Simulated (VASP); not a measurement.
# Hf (P6_3/mmc) in VASP: single point with LDA

Aim: the single point of Hf with LDA.

Everything below comes from runs of VASP 6.6.1. Logs are shortened: lines on timing, memory, paths and dates and some standing lists are left out, and cuts for length are marked.

### Step 1. The cell of the first run

Symmetry: P6_3/mmc, No. 194, hexagonal system. The conventional cell has a = 3.121 Å, b = 3.121 Å, c = 4.939 Å, α = 90.00°, β = 90.00°, γ = 120.00°. Within 4.0 Å of Hf (site symmetry -6m2) lie 12 Hf at 3.06 to 3.12 Å.

### Step 2. Single point, LDA

Input file INCAR:

```
  PREC = Accurate
  ENCUT = 500
  EDIFF = 1E-6
  ISMEAR = 0
  SIGMA = 0.1
  LREAL = F
  LASPH = T
  NELM = 120
  ALGO = Normal
  ISIF = 2
  LWAVE = F
  LCHARG = F
  NBANDS = 17
  GGA_COMPAT = F
```

Input file KPOINTS:

```
regular mesh
0
Gamma
  15 15 8
```

Input file POSCAR:

```
Hf
1.0
    3.1209296481      0.0000000000      0.0000000000
   -1.5604648240      2.7028043587      0.0000000000
    0.0000000000      0.0000000000      4.9386878426
Hf
2
Direct
    0.3333333333      0.6666666667      0.2500000000
    0.6666666667      0.3333333333      0.7500000000
```

Potentials or basis: VASP PAW LDA potentials, release 64 (Hf_pv).

Run with:

```bash
$ cat potpaw_LDA.64/Hf_pv/POTCAR > POTCAR
$ mpirun -np 1 vasp_std > vasp.out
```

OUTCAR:

```text
PREC = Accurate
   ENCUT = 500
   EDIFF = 1E-6
   ISMEAR = 0
   LREAL = F
   LASPH = T
   NELM = 120
   ISIF = 2

 ion  position               nearest neighbor table
   1  0.333  0.667  0.250-   2 3.06   2 3.06   2 3.06   2 3.06   2 3.06   2 3.06
   2  0.667  0.333  0.750-   1 3.06   1 3.06   1 3.06   1 3.06   1 3.06   1 3.06

  LATTYP: Found a hexagonal cell.
 ALAT       =     3.1209296481
 C/A-ratio  =     1.5824412593

  Lattice vectors:

 A1 = (   3.1209296481,   0.0000000000,   0.0000000000)
 A2 = (  -1.5604648240,   2.7028043587,   0.0000000000)
 A3 = (   0.0000000000,   0.0000000000,   4.9386878426)

Analysis of symmetry for initial positions (statically):
=====================================================================
 Subroutine PRICEL returns:
 Original cell was already a primitive cell.

 Routine SETGRP: Setting up the symmetry group for a
 hexagonal supercell.

 Subroutine GETGRP returns: Found 24 space group operations
 (whereof 12 operations were pure point group operations)
 out of a pool of 24 trial point group operations.

The static configuration has the point symmetry D_3d.
 The point group associated with its full space group is D_6h.

Analysis of symmetry for dynamics (positions and initial velocities):
=====================================================================
 Subroutine PRICEL returns:
 Original cell was already a primitive cell.

 Routine SETGRP: Setting up the symmetry group for a
 hexagonal supercell.

 Subroutine GETGRP returns: Found 24 space group operations
 (whereof 12 operations were pure point group operations)
 out of a pool of 24 trial point group operations.

The dynamic configuration has the point symmetry D_3d.
 The point group associated with its full space group is D_6h.

 Subroutine INISYM returns: Found 24 space group operations
 (whereof 12 operations are pure point group operations),
 and found     1 'primitive' translations

----------------------------------------------------------------------------------------

                                     Primitive cell

  volume of cell :      41.6591

  direct lattice vectors                    reciprocal lattice vectors
     3.120929648  0.000000000  0.000000000     0.320417348  0.184993042  0.000000000
    -1.560464824  2.702804359  0.000000000     0.000000000  0.369986084  0.000000000
     0.000000000  0.000000000  4.938687843     0.000000000  0.000000000  0.202482933

  length of vectors
[... 75 lines left out ...]
   ICHARG =      2    charge: 1-file 2-atom 10-const
   ISPIN  =      1    spin polarized calculation?
   LNONCOLLINEAR =      F non collinear calculations
   LSORBIT =      F    spin-orbit coupling
   LASPH  =      T    aspherical Exc in radial PAW
   ENCUT  =  500.0 eV  36.75 Ry    6.06 a.u.   5.69  5.69  9.00*2*pi/ulx,y,z
   NELM   =    120;   NELMIN=  2; NELMDL= -5     # of ELM steps
   EDIFF  = 0.1E-05   stopping-criterion for ELM
   LREAL  =      F    real-space projection
   EDIFFG = 0.1E-04   stopping-criterion for IOM
   NSW    =      0    number of steps for IOM
   IBRION =     -1    ionic relax: 0-MD 1-quasi-New 2-CG
   NFREE  =      0    steps in history (QN), initial steepest desc. (CG)
   ISIF   =      2    stress and relaxation
   ISYM   =      2    0-nonsym 1-usesym 2-fastsym
   POTIM  = 0.5000    time-step for ionic-motion
   TEBEG  =    0.0;   TEEND  =   0.0 temperature during run
   PSTRESS=    0.0 pullay stress
   NELECT =      20.0000    total number of electrons
   NUPDOWN=      -1.0000    fix difference up-down
   EMIN   =  10.00;   EMAX   =-10.00  energy-range for DOS
   EFERMI =   0.00;   METHOD = LEGACY
   ISMEAR =     0;   SIGMA  =   0.10  broadening in eV -4-tet -1-fermi 0-gaus
   EFERMI_NEDOS =   21; number of points for ismear=-14 and -15
   IALGO  =     38    algorithm
   IMIX   =      4    mixing-type and parameters
     AMIX     =   0.40;   BMIX     =  1.00
     AMIX_MAG =   1.60;   BMIX_MAG =  1.00
  volume/ion in A,a.u.               =      20.83       140.56
  Fermi-wavevector in a.u.,A,eV,Ry     =   1.281882  2.422406 22.357391  1.643222
  Thomas-Fermi vector in A             =   2.414226
   LORBIT       =      0    0 simple, 1 ext, 2 COOP (PROOUT), +10 PAW based schemes
   GGA     = CA    functional components
   LHFCALC =     F    Hartree Fock is set to
   AEXX    =    0.0000 exact exchange contribution
   IVDW    =     0    specifies the selected vdW correction
   LEPSILON=     F    determine dielectric tensor
   LRPA    =     F    only Hartree local field effects (RPA)
 non-spin polarized calculation
 Gauss-broadening in eV      SIGMA  =   0.10
  energy-cutoff  :      500.00
  volume of cell :       41.66
 maximum number of plane-waves:      1087
 NGX is ok and might be reduce to    24

 number of electron      19.9999997 magnetization

 Free energy of the ion-electron system (eV)
  ---------------------------------------------------
  ext. energy  EPLUGINS =         0.00000000
  ---------------------------------------------------
  free energy    TOTEN  =       -21.39369174 eV

  energy without entropy =      -21.38594541  energy(sigma->0) =      -21.38981858

 E-fermi :   5.3205     XC(G=0): -11.7999

 val. band max:        5.3155482651   @ k =   0.0000   0.0000   0.3750
 cond. band min:       5.3452334201   @ k =   0.0667   0.0000   0.2500
 fundamental gap:      0.0296851550
 Fermi energy:         5.3204693661

 k-point     1 :       0.0000    0.0000    0.0000
  band No.  band energies     occupation
      1     -25.6082      2.00000
      2     -24.6491      2.00000
      3     -24.6491      2.00000
      4     -24.4877      2.00000
      5     -24.4860      2.00000
      6     -24.4860      2.00000
[... 457 lines left out ...]
      4     -25.0090      2.00000
      5     -24.8333      2.00000
      6     -24.7691      2.00000
[... 9 lines left out ...]
     16      11.6211      0.00000
     17      12.2488      0.00000

 [... further k-points ...]
[... 5 lines left out ...]
  --------------------------------------------------------------------------------------
  -------------------------------------------------------------------------------------
  Total        0.0214158      0.0214158      0.0161458      0.0000000     -0.0000000      0.0000000
  in kB        0.8236330      0.8236330      0.6209566      0.0000000     -0.0000000      0.0000000
  external PRESSURE =       0.7560742 kB  Pullay stress =       0.0000000 kB

 VOLUME and BASIS-vectors are now :
 -----------------------------------------------------------------------------
  energy-cutoff  :      500.00
  volume of cell :       41.66
      direct lattice vectors                 reciprocal lattice vectors
     3.120929648  0.000000000  0.000000000     0.320417348  0.184993042  0.000000000
    -1.560464824  2.702804359  0.000000000     0.000000000  0.369986084  0.000000000
     0.000000000  0.000000000  4.938687843     0.000000000  0.000000000  0.202482933

 POSITION                                       TOTAL-FORCE (eV/Angst)
 -----------------------------------------------------------------------------------
     -0.00000      1.80187      1.23467         0.000000     -0.000000      0.000000
      1.56046      0.90093      3.70402        -0.000000      0.000000      0.000000
 -----------------------------------------------------------------------------------
    total drift:                                0.000000     -0.000000      0.000000

  FREE ENERGIE OF THE ION-ELECTRON SYSTEM (eV)
  ---------------------------------------------------
  free  energy   TOTEN  =       -21.3936917406 eV

  energy  without entropy=      -21.3859454117  energy(sigma->0) =      -21.38981858
```

stdout:

```text
POSCAR found type information on POSCAR Hf
 POSCAR found :  1 types and       2 ions
 scaLAPACK will be used
 LDA part: xc-table for (Slater(with rela. corr.)+CA(PZ))
 , standard interpolation
 POSCAR, INCAR and KPOINTS ok, starting setup
 FFT: planning ... GRIDC
 FFT: planning ... GRID_SOFT
 FFT: planning ... GRID
 WAVECAR not read
 entering main loop
```

It took 48 s on 1 thread of Intel Xeon (Emerald Rapids), shared host; peak memory 0.19 GiB.

What came out:

* Free energy: -21.3937 eV
* Pressure: 0.1 GPa
* Band gap on the k mesh: zero (bands 10 and 11 overlap by 1.54 eV)

Caveat: spin-orbit coupling is left out, which moves the levels of the heavy elements.

The gap in the log of VASP goes by the Fermi energy; the results here count the filled bands.